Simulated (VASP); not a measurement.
TaSi3:

```
CELL_PARAMETERS angstrom
0.00000 3.27242 3.27242
3.27242 0.00000 3.27242
3.27242 3.27242 0.00000
ATOMIC_POSITIONS crystal
Ta 0.00000 0.00000 0.00000
Si 0.50000 0.50000 0.50000
Si 0.25000 0.25000 0.25000
Si 0.75000 0.75000 0.75000
```

```yaml
Program: VASP 6.6.1
Task: relaxation of cell and atoms
Functional: PBE
Potentials_or_basis: VASP PAW PBE potentials, release 64 (Ta_pv, Si)
Cutoff: 500 eV
k_mesh: 4 × 4 × 4
Occupations: gaussian, width 0.1 eV
Spin: no spin polarisation
```

At the start: pressure -10.8 GPa; volume 17.52 Å³/atom.

Q: Where does the relaxation end?

A: Over 3 steps the energy falls by 73.9 meV/atom and the volume is 15.49 Å³/atom (-11.6 %); space group Fm-3m (No. 225, to 0.05 Å).

The path:
```
step  energy change (eV)  largest force (eV/Å)  pressure (GPa)  volume (Å³)
   1              0.0000                0.0000          -10.80        70.09
   2             -0.2395                0.0000            6.16        58.78
   3             -0.2955                0.0000           -0.12        61.96
```

Final structure:
```
CELL_PARAMETERS angstrom
0.00000 3.14068 3.14068
3.14068 0.00000 3.14068
3.14068 3.14068 0.00000
ATOMIC_POSITIONS crystal
Ta 0.00000 0.00000 0.00000
Si 0.50000 0.50000 0.50000
Si 0.25000 0.25000 0.25000
Si 0.75000 0.75000 0.75000
```

Caveat: the k points lie up to 0.43 Å⁻¹ apart in the final cell.

Run time: the PBE cell relaxation behind this (4 atoms in its input) took 81 s of wall time on one MPI rank of Intel Xeon 8259CL. Launch command: `mpirun -np 1 vasp_std > vasp.out`. The host was shared with other jobs, which can slow a run.
